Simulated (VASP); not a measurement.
# MgO in VASP: single point with PBE

Aim: the single point of MgO with PBE.

Program: VASP 6.6.1. These are calculated values, not measurements. Logs are shortened: lines on timing, memory, paths and dates and some standing lists are left out, and cuts for length are marked.

**1. The cell of the first run**

The cell holds a slab with vacuum, 2 atoms: a = 3.008 Å, b = 3.008 Å, c = 16.000 Å, α = 90.00°, β = 90.00°, γ = 90.00°.

**2. Single point, PBE**

File INCAR:

```
ALGO = Normal
DIPOL = 0.5 0.5 0.500
EDIFF = 1E-6
ENCUT = 520
GGA = PE
GGA_COMPAT = F
IDIPOL = 3
ISIF = 2
ISMEAR = -1
LASPH = T
LCHARG = T
LDIPOL = T
LELF = T
LREAL = F
LVACPOTAV = T
LVHAR = T
LWAVE = F
NBANDS = 11
NELM = 120
NELMDL = -8
PREC = Accurate
SIGMA = 0.02
```

File KPOINTS:

```
k-points
0
Gamma
  10 10 1
```

File POSCAR:

```
MgO
1.0
    3.0079491112      0.0000000000      0.0000000000
    0.0000000000      3.0079491112      0.0000000000
    0.0000000000      0.0000000000     16.0000000000
Mg O
1 1
Direct
    0.2500000000      0.2500000000      0.5000000000
    0.7500000000      0.7500000000      0.5000000000
```

Potentials or basis: VASP PAW PBE potentials, release 64 (Mg, O).

Launch:

```console
> cat potpaw_PBE.64/Mg/POTCAR potpaw_PBE.64/O/POTCAR > POTCAR
> mpirun -np 1 vasp_std > vasp.out
```

OUTCAR:

```text
EDIFF = 1E-6
   ENCUT = 520
   GGA = PE
   ISIF = 2
   ISMEAR = -1
   LASPH = T
   LREAL = F
   NELM = 120
   NELMDL = -8
   PREC = Accurate

 ion  position               nearest neighbor table
   1  0.250  0.250  0.500-   2 2.13   2 2.13   2 2.13   2 2.13
   2  0.750  0.750  0.500-   1 2.13   1 2.13   1 2.13   1 2.13

  LATTYP: Found a simple tetragonal cell.
 ALAT       =     3.0079491112
 C/A-ratio  =     5.3192389261

  Lattice vectors:

 A1 = (   3.0079491112,   0.0000000000,   0.0000000000)
 A2 = (   0.0000000000,   3.0079491112,   0.0000000000)
 A3 = (   0.0000000000,   0.0000000000,  16.0000000000)

Analysis of symmetry for initial positions (statically):
=====================================================================
 Subroutine PRICEL returns:
 Original cell was already a primitive cell.

 Routine SETGRP: Setting up the symmetry group for a
 simple tetragonal supercell.

 Subroutine GETGRP returns: Found 16 space group operations
 (whereof  4 operations were pure point group operations)
 out of a pool of 16 trial point group operations.

The static configuration has the point symmetry C_2v.
 The point group associated with its full space group is D_4h.

Analysis of symmetry for dynamics (positions and initial velocities):
=====================================================================
 Subroutine PRICEL returns:
 Original cell was already a primitive cell.

 Routine SETGRP: Setting up the symmetry group for a
 simple tetragonal supercell.

 Subroutine GETGRP returns: Found 16 space group operations
 (whereof  4 operations were pure point group operations)
 out of a pool of 16 trial point group operations.

The dynamic configuration has the point symmetry C_2v.
 The point group associated with its full space group is D_4h.

 Subroutine INISYM returns: Found 16 space group operations
 (whereof  4 operations are pure point group operations),
 and found     1 'primitive' translations

----------------------------------------------------------------------------------------

                                     Primitive cell

  volume of cell :     144.7641

  direct lattice vectors                    reciprocal lattice vectors
     3.007949111  0.000000000  0.000000000     0.332452433  0.000000000  0.000000000
     0.000000000  3.007949111  0.000000000     0.000000000  0.332452433  0.000000000
     0.000000000  0.000000000 16.000000000     0.000000000  0.000000000  0.062500000

  length of vectors
     3.007949111  3.007949111 16.000000000     0.332452433  0.332452433  0.062500000

  position of ions in fractional coordinates (direct lattice)
     0.250000000  0.250000000  0.500000000
     0.750000000  0.750000000  0.500000000

  ion indices of the primitive-cell ions
   primitive index   ion index
                 1           1
                 2           2

----------------------------------------------------------------------------------------

 KPOINTS: k-points

Automatic generation of k-mesh.
 Grid dimensions read from file:
 generate k-points for:   10   10    1

 Generating k-lattice:

  Cartesian coordinates                     Fractional coordinates (reciprocal lattice)
     0.033245243  0.000000000  0.000000000     0.100000000  0.000000000  0.000000000
     0.000000000  0.033245243  0.000000000     0.000000000  0.100000000  0.000000000
     0.000000000  0.000000000  0.062500000     0.000000000  0.000000000  1.000000000

  Length of vectors
     0.033245243  0.033245243  0.062500000

  Shift w.r.t. Gamma in fractional coordinates (k-lattice)
     0.000000000  0.000000000  0.000000000

 Subroutine IBZKPT returns following result:
 ===========================================

 Found     21 irreducible k-points:

 Following reciprocal coordinates:
            Coordinates               Weight
  0.000000  0.000000  0.000000      1.000000
  0.100000  0.000000  0.000000      4.000000
  0.200000  0.000000  0.000000      4.000000
  0.300000  0.000000  0.000000      4.000000
  0.400000  0.000000  0.000000      4.000000
  0.500000  0.000000  0.000000      2.000000
[... 13 lines left out ...]
  0.500000  0.400000  0.000000      4.000000
  0.500000  0.500000  0.000000      1.000000
   k-points           NKPTS =     21   k-points in BZ     NKDIM =     21   number of bands    NBANDS=     11
   number of dos      NEDOS =    301   number of ions     NIONS =      2
   total plane-waves  NPLWV =  69120
   dimension x,y,z NGX =    24 NGY =   24 NGZ =  120
   dimension x,y,z NGXF=    48 NGYF=   48 NGZF=  240
   ions per type =               1   1
   NGX,Y,Z   is equivalent  to a cutoff of  13.26, 13.26, 12.47 a.u.
   NGXF,Y,Z  is equivalent  to a cutoff of  26.53, 26.53, 24.94 a.u.
 SYSTEM =  unknown system
   PREC   = accura    normal or accurate (medium, high low for compatibility)
   ISTART =      0    job   : 0-new  1-cont  2-samecut
   ICHARG =      2    charge: 1-file 2-atom 10-const
   ISPIN  =      1    spin polarized calculation?
   LNONCOLLINEAR =      F non collinear calculations
   LSORBIT =      F    spin-orbit coupling
   LASPH  =      T    aspherical Exc in radial PAW
   ENCUT  =  520.0 eV  38.22 Ry    6.18 a.u.   5.59  5.59 29.75*2*pi/ulx,y,z
   NELM   =    120;   NELMIN=  2; NELMDL= -8     # of ELM steps
   EDIFF  = 0.1E-05   stopping-criterion for ELM
   LREAL  =      F    real-space projection
   EDIFFG = 0.1E-04   stopping-criterion for IOM
   NSW    =      0    number of steps for IOM
   IBRION =     -1    ionic relax: 0-MD 1-quasi-New 2-CG
   NFREE  =      0    steps in history (QN), initial steepest desc. (CG)
   ISIF   =      2    stress and relaxation
   ISYM   =      2    0-nonsym 1-usesym 2-fastsym
   POTIM  = 0.5000    time-step for ionic-motion
   TEBEG  =    0.0;   TEEND  =   0.0 temperature during run
   PSTRESS=    0.0 pullay stress
   NELECT =       8.0000    total number of electrons
   NUPDOWN=      -1.0000    fix difference up-down
   EMIN   =  10.00;   EMAX   =-10.00  energy-range for DOS
   EFERMI =   0.00;   METHOD = LEGACY
   ISMEAR =    -1;   SIGMA  =   0.02  broadening in eV -4-tet -1-fermi 0-gaus
   EFERMI_NEDOS =   21; number of points for ismear=-14 and -15
   IALGO  =     38    algorithm
   IMIX   =      4    mixing-type and parameters
     AMIX     =   0.40;   BMIX     =  1.00
     AMIX_MAG =   1.60;   BMIX_MAG =  1.00
  volume/ion in A,a.u.               =      72.38       488.46
  Fermi-wavevector in a.u.,A,eV,Ry     =   0.623569  1.178375  5.290466  0.388838
  Thomas-Fermi vector in A             =   1.683822
   LORBIT       =      0    0 simple, 1 ext, 2 COOP (PROOUT), +10 PAW based schemes
   GGA     = PE    functional components
   LHFCALC =     F    Hartree Fock is set to
   AEXX    =    0.0000 exact exchange contribution
   IVDW    =     0    specifies the selected vdW correction
   LEPSILON=     F    determine dielectric tensor
   LRPA    =     F    only Hartree local field effects (RPA)
 non-spin polarized calculation
  energy-cutoff  :      520.00
  volume of cell :      144.76
 maximum number of plane-waves:      3931
 NGX is ok and might be reduce to    24

 number of electron       7.9999995 magnetization

 dipolmoment           0.000000      0.000000     -0.000000 electrons x Angstroem

 Free energy of the ion-electron system (eV)
  ---------------------------------------------------
  ext. energy  EPLUGINS =         0.00000000
  ---------------------------------------------------
  free energy    TOTEN  =       -10.83972068 eV

  energy without entropy =      -10.83972068  energy(sigma->0) =      -10.83972068

 E-fermi :  -3.3890     XC(G=0):  -2.4158

 val. band max:       -3.8106582325   @ k =   0.5000   0.5000   0.0000
 cond. band min:      -1.2901403077   @ k =   0.0000   0.0000   0.0000
 fundamental gap:      2.5205179248
 Fermi energy:        -3.3890204095

 k-point     1 :       0.0000    0.0000    0.0000
  band No.  band energies     occupation
      1     -19.6618      2.00000
      2      -5.3603      2.00000
      3      -4.1858      2.00000
      4      -4.1858      2.00000
      5      -1.2901      0.00000
      6       0.5587      0.00000
      7       1.1474      0.00000
      8       2.5020      0.00000
      9       2.5243      0.00000
     10       5.1327      0.00000
     11       5.2570      0.00000

 k-point     2 :       0.1000    0.0000    0.0000
  band No.  band energies     occupation
      1     -19.6179      2.00000
      2      -5.2848      2.00000
      3      -4.6044      2.00000
      4      -4.1779      2.00000
      5      -0.9772      0.00000
      6       0.6801      0.00000
      7       1.3280      0.00000
      8       2.6251      0.00000
      9       2.7241      0.00000
     10       5.2352      0.00000
     11       5.4534      0.00000

 k-point     3 :       0.2000    0.0000    0.0000
  band No.  band energies     occupation
      1     -19.5001      2.00000
      2      -5.4762      2.00000
      3      -5.0768      2.00000
      4      -4.1571      2.00000
      5      -0.2734      0.00000
      6       1.0252      0.00000
      7       1.8533      0.00000
      8       2.9881      0.00000
      9       3.2883      0.00000
     10       5.5220      0.00000
     11       6.0040      0.00000
[... 225 lines left out ...]
 k-point    20 :       0.5000    0.4000    0.0000
  band No.  band energies     occupation
      1     -18.8979      2.00000
      2      -6.3822      2.00000
      3      -6.1124      2.00000
      4      -3.8769      2.00000
      5       3.4250      0.00000
      6       4.7388      0.00000
      7       6.0621      0.00000
      8       6.4656      0.00000
      9       7.3383      0.00000
     10       7.8581      0.00000
     11       8.0904      0.00000

 k-point    21 :       0.5000    0.5000    0.0000
  band No.  band energies     occupation
      1     -18.8678      2.00000
      2      -6.2860      2.00000
      3      -6.2860      2.00000
      4      -3.8107      2.00000
      5       3.3879      0.00000
      6       6.0562      0.00000
      7       6.2296      0.00000
      8       6.2296      0.00000
      9       7.5119      0.00000
     10       7.5119      0.00000
     11       8.3597      0.00000

------------------------ aborting loop because EDIFF is reached ----------------------------------------

  FORCE on cell =-STRESS in cart. coord.  units (eV):
  Direction    XX          YY          ZZ          XY          YZ          ZX
  --------------------------------------------------------------------------------------
  -------------------------------------------------------------------------------------
  Total       -3.9663233     -3.9663233     -0.0210524      0.0000000      0.0000000     -0.0000000
  in kB      -43.8972937    -43.8972937     -0.2329977      0.0000000      0.0000000     -0.0000000
  external PRESSURE =     -29.3425284 kB  Pullay stress =       0.0000000 kB

 VOLUME and BASIS-vectors are now :
 -----------------------------------------------------------------------------
  energy-cutoff  :      520.00
  volume of cell :      144.76
      direct lattice vectors                 reciprocal lattice vectors
     3.007949111  0.000000000  0.000000000     0.332452433  0.000000000  0.000000000
     0.000000000  3.007949111  0.000000000     0.000000000  0.332452433  0.000000000
     0.000000000  0.000000000 16.000000000     0.000000000  0.000000000  0.062500000

 POSITION                                       TOTAL-FORCE (eV/Angst)
 -----------------------------------------------------------------------------------
      0.75199      0.75199      8.00000        -0.000000      0.000000      0.000000
      2.25596      2.25596      8.00000         0.000000     -0.000000      0.000000
 -----------------------------------------------------------------------------------
    total drift:                                0.000000     -0.000000     -0.000000

  FREE ENERGIE OF THE ION-ELECTRON SYSTEM (eV)
  ---------------------------------------------------
  free  energy   TOTEN  =       -10.8397206754 eV

  energy  without entropy=      -10.8397206754  energy(sigma->0) =      -10.83972068

 vacuum level on the upper side and lower side of the slab         1.110         1.110
```

It took 42 s on 1 thread of Intel Xeon 8481C, shared host; peak memory 0.24 GiB.

Results:

| Item | Value |
| --- | --- |
| Free energy | -10.8397 eV |
| Band gap on the k mesh | 2.52 eV (least direct gap 2.90 eV) |

Levels at points of the mesh, in eV from the valence-band top:
```tsv
k point	band 2	band 3	band 4	band 5	band 6	band 7
(0.00, 0.00, 0.00)	-1.55	-0.38	-0.38	2.52	4.37	4.96
(0.50, 0.00, 0.00)	-3.36	-0.63	-0.29	6.06	6.92	7.18
(0.50, 0.50, 0.00)	-2.48	-2.48	0.00	7.20	9.87	10.04
```
